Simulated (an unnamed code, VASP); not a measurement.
**C in VASP and in the unnamed code**

```
C
1.0
     1.17568   -2.03629    0.00000
     1.17568    2.03629    0.00000
     0.00000    0.00000    8.70702
C
4
Cartesian
  1.1757 1.6969 6.5329
  1.1757 -0.3394 2.1741
  1.1757 -1.6969 2.1741
  1.1757 0.3394 6.5329
```

Change from the starting cell: normal strain along x -0.0467, normal strain along y -0.0467.

Alike in both runs: task single point; functional PBE; k mesh 18 × 18 × 6; occupations gaussian, width 0.15 eV; no spin polarisation.

|  | VASP | unnamed code |
| --- | --- | --- |
| version | VASP 6.6.1 | unnamed code |
| potentials or method | VASP PAW PBE potentials, release 64 (C) | scalar-relativistic, plane waves, PAW |
| plane-wave cutoff (eV) | 520 | 520 |
| valence electrons in the cell | 16 | 16 |

VASP gave:

```
gap on the k mesh at the Fermi level (eV)                     : none
pressure (GPa)                                                : 37.7
traceless stress, the component that is largest in VASP (GPa) : -37.77
```

Estimate the unnamed code's values.

gap on the k mesh at the Fermi level (eV): none; pressure (GPa): 37.3; traceless stress, the component that is largest in VASP (GPa): -37.34.

A gap of «none» marks a metal or a gap that the smearing closes. Both programs put the cell under a high pressure, so it lies far from rest at this level.

Run times:

- unnamed code: 8.4 s of wall time on 2 threads of an Arm Neoverse V1, started by `dft run input.yaml --threads 2 --pin off --max-ram 4096MiB --backend cpu --events-out ev --progress --plain --runs-dir out`.

Each time is that of a single run on a shared host, so it is rough. A time includes anything else that the run computed. The unnamed code was a development build.
